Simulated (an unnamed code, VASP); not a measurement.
## Two plane-wave programs on Zn3Cu

```
CELL_PARAMETERS angstrom
-2.43508 2.43508 2.43508
2.43508 -2.43508 2.43508
2.43508 2.43508 -2.43508
ATOMIC_POSITIONS crystal
Zn 0.00000 0.50000 0.50000
Zn 0.50000 0.00000 0.50000
Zn 0.50000 0.50000 0.00000
Cu 0.00000 0.00000 0.00000
```

Change from the starting cell: species swapped into the Sb3Au type (Im-3m, No. 229).

Alike in both runs: task single point; functional PBE; k mesh 6 × 6 × 6; occupations gaussian, width 0.1 eV; no spin polarisation.

|  | VASP | unnamed code |
| --- | --- | --- |
| version | VASP 6.6.1 | unnamed code |
| potentials or method | VASP PAW PBE potentials, release 64 (Zn, Cu), cutoff 600 eV | scalar-relativistic, plane waves, PAW |
| valence electrons in the cell | 47 | 55 |

VASP gave:

- gap on the k mesh at the Fermi level (eV): none
- pressure (GPa): 13.7

Question: Which values does the unnamed code return?

Answer: gap on the k mesh at the Fermi level (eV): none; pressure (GPa): 13.2.

A gap of «none» marks a metal or a gap that the smearing closes. The functional is the same, so the differences come from potentials, cutoffs and numerics. VASP's potentials hold 47 valence electrons a cell and the unnamed code's 55, so a difference there can come from the potentials and not from the codes.

How long it took:

|  | VASP | unnamed code |
| --- | --- | --- |
| wall time | not given | 1.6 s |
| run on | 1 core | 1 thread |
| processor | Intel Xeon 6975P-C (Granite Rapids) | AMD EPYC 7R32 (Zen 2) |
| launch command | `mpirun -np 1 vasp_std > vasp.out` | `dft run input.yaml --threads 1 --pin off --max-ram 2560MiB --backend cpu --events-out ev --progress --plain --runs-dir out` |

Each run was timed once on a shared host, so it is rough. A time includes anything else that the run computed. The unnamed code was a development build.
